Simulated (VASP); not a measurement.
Here is a VASP 6.6.1 calculation.

INCAR

```
SYSTEM = EuZn2Sb2
ALGO = Normal ; EDIFF = 1E-8
ENCUT = 520 ; GGA = PS
GGA_COMPAT = .False. ; ISIF = 2
ISMEAR = -1 ; ISPIN = 2
LASPH = .True. ; LCHARG = .False.
LDAU = .True. ; LDAUJ = 0 0 0
LDAUL = 3 -1 -1 ; LDAUPRINT = 1
LDAUTYPE = 2 ; LDAUU = 6 0 0
LEFG = .True. ; LMAXMIX = 6
LORBIT = 11 ; LREAL = .False.
LWAVE = .False. ; MAGMOM = 7 0 0 0 0
NBANDS = 38 ; NELM = 200
PREC = Accurate ; SIGMA = 0.05
```

File KPOINTS:

```
k-points
0
Gamma
  3 3 2
  0 0 0
```

File POSCAR:

```
EuZn2Sb2
1.0
    4.5108652591      0.0000000000      0.0000000000
   -2.2554326296      3.9065239075      0.0000000000
    0.0000000000      0.0000000000      7.5225461500
Eu Zn Sb
1 2 2
Direct
    0.0000000000      0.0000000000      0.0000000000
    0.6666666700      0.3333333300      0.3615029900
    0.3333333300      0.6666666700      0.6384970100
    0.6666666700      0.3333333300      0.7325743300
    0.3333333300      0.6666666700      0.2674256700
```

Potentials or basis: VASP PAW PBE potentials, release 64 (Eu, Zn, Sb).

Command:

```bash
$ cat potpaw_PBE.64/Eu/POTCAR potpaw_PBE.64/Zn/POTCAR potpaw_PBE.64/Sb/POTCAR > POTCAR
$ mpirun -np 1 vasp_std > vasp.out
```

**Question.** Predict the site moments.

**Answer.** Eu +6.74; Zn -0.01; Sb -0.04 μB.

**Question.** Predict the net moment.

**Answer.** 6.92 μB per cell.

Stress tensor (GPa, compression positive):
```
 0.54  0.00  0.00
 0.00  0.54  0.00
 0.00  0.00 -2.76
```

Caveat: the k points lie up to 0.54 Å⁻¹ apart; without QUAD_EFG the Cq values of the log hold for a quadrupole moment of 1 mb, not for the nuclei; the PAW data sets were made with another functional, which shifts forces and pressure a little; a cell with one magnetic atom can't hold antiferromagnetic order, which such compounds often take. The state reached can hang on the start; a lower one may exist.

Cost: the VASP run behind this (5 atoms in its input) took 3.5 min of wall time on one MPI rank of Intel Xeon 8481C. The host was shared with other jobs.
